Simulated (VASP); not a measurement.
Wanted: the native input for a VASP 6.6.1 run.

```
Task                   : single point
Functional             : PBEsol
Potentials or basis    : VASP PAW PBE potentials, release 64 (Ca_sv, S)
Cutoff                 : 500 eV
k mesh                 : 8 × 8 × 8
Occupations            : gaussian, width 0.01 eV
Spin                   : no spin polarisation
Dipole correction      : no
Further INCAR settings : ALGO = Normal; EDIFF = 1e-06; NBANDS = 15
```

The structure of CaS lies in POSCAR:

```
CaS
1.0
    0.0000000000      2.8171705784      2.8171705784
    2.8171705784      0.0000000000      2.8171705784
    2.8171705784      2.8171705784      0.0000000000
Ca S
1 1
Direct
    0.0017748304      0.0017748304      0.0017748304
    0.5000000000      0.5000000000      0.5000000000
```

This cell differs from its parent crystal: atom 1 moved by [0.01, 0.01, 0.01] A.

The input as run:

INCAR

```
PREC     = Accurate       # precision mode
ENCUT    = 500            # plane-wave cutoff, eV
EDIFF    = 1E-6           # SCF threshold, eV
ISMEAR   = 0              # smearing method
SIGMA    = 0.01           # smearing width, eV
LREAL    = F              # projectors in reciprocal space
LASPH    = T              # aspherical terms in the spheres
NELM     = 120            # most SCF steps
ALGO     = Normal         # electronic algorithm
ISIF     = 2              # what is computed and relaxed
LWAVE    = F              # write WAVECAR
LCHARG   = F              # write CHGCAR
GGA      = PS             # functional
NBANDS   = 15             # bands
GGA_COMPAT= F
```

KPOINTS

```
regular mesh
0
Gamma
  8 8 8
```

Potentials or basis: VASP PAW PBE potentials, release 64 (Ca_sv, S).

The run is started by

```sh
$ cat potpaw_PBE.64/Ca_sv/POTCAR potpaw_PBE.64/S/POTCAR > POTCAR
$ mpirun -np 1 vasp_std > vasp.out
```

It gave:

The pressure is 0.2 GPa, the largest force is 0.061 eV/Å and the band gap on the k mesh is 2.16 eV (least direct gap 3.00 eV).

Caveat: the cell differs from its parent crystal (atom 1 moved by [0.01, 0.01, 0.01] A); the PAW data sets were made with another functional, which shifts forces and pressure a little.

It took 27 s on 1 thread of AMD EPYC 7R13 Processor (Zen 3), with other jobs on the host, peak memory 0.16 GiB.
